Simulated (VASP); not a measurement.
Pb:

```
Pb
1.0
     1.96500    1.96500    1.96500
    -1.96500    1.96500    1.96500
    -1.96500   -1.96500    1.96500
Pb
1
Cartesian
  0.0000 0.0000 0.0000
```

This isn't the form of Pb at room conditions, which is fcc.

| Quantity | Value |
| --- | --- |
| Program | VASP 6.6.1 |
| Task | relaxation of cell and atoms |
| Functional | PBEsol |
| Potentials or basis | VASP PAW PBE potentials, release 64 (Pb_d) |
| Cutoff | 500 eV |
| k mesh | 7 × 7 × 7 |
| Occupations | methfessel-paxton, width 0.05 eV |
| Spin | no spin polarisation |

At the start: pressure -1.4 GPa; volume 30.35 Å³/atom.

Q: How do energy, volume and symmetry change on relaxing?

A: Over 3 steps the energy falls by 3.7 meV/atom and the volume is 29.50 Å³/atom (-2.8 %); space group Im-3m (No. 229, to 0.1 Å) before and after.

Step by step:
```
step  energy change (eV)  largest force (eV/Å)  pressure (GPa)  volume (Å³)
   1              0.0000                0.0000           -1.36        30.35
   2             -0.0033                0.0000            0.48        29.23
   3             -0.0037                0.0000            0.00        29.50
```

Final structure:
```cif
data_structure
_symmetry_space_group_name_H-M 'P 1'
_symmetry_Int_Tables_number 1
_cell_length_a 3.3716
_cell_length_b 3.3716
_cell_length_c 3.3716
_cell_angle_alpha 70.529
_cell_angle_beta 109.471
_cell_angle_gamma 70.529
_cell_volume 29.50
loop_
_atom_site_label
_atom_site_type_symbol
_atom_site_fract_x
_atom_site_fract_y
_atom_site_fract_z
_atom_site_occupancy
Pb1 Pb 0.00000 0.00000 0.00000 1
```

Caveat: the PAW data sets were made with another functional, which shifts forces and pressure a little.

Timing: the PBEsol cell relaxation behind this needed 17 s (wall time) on one MPI rank of Intel Xeon 8481C. Launch command: `mpirun -np 1 vasp_std > vasp.out`. The host was shared with other jobs.
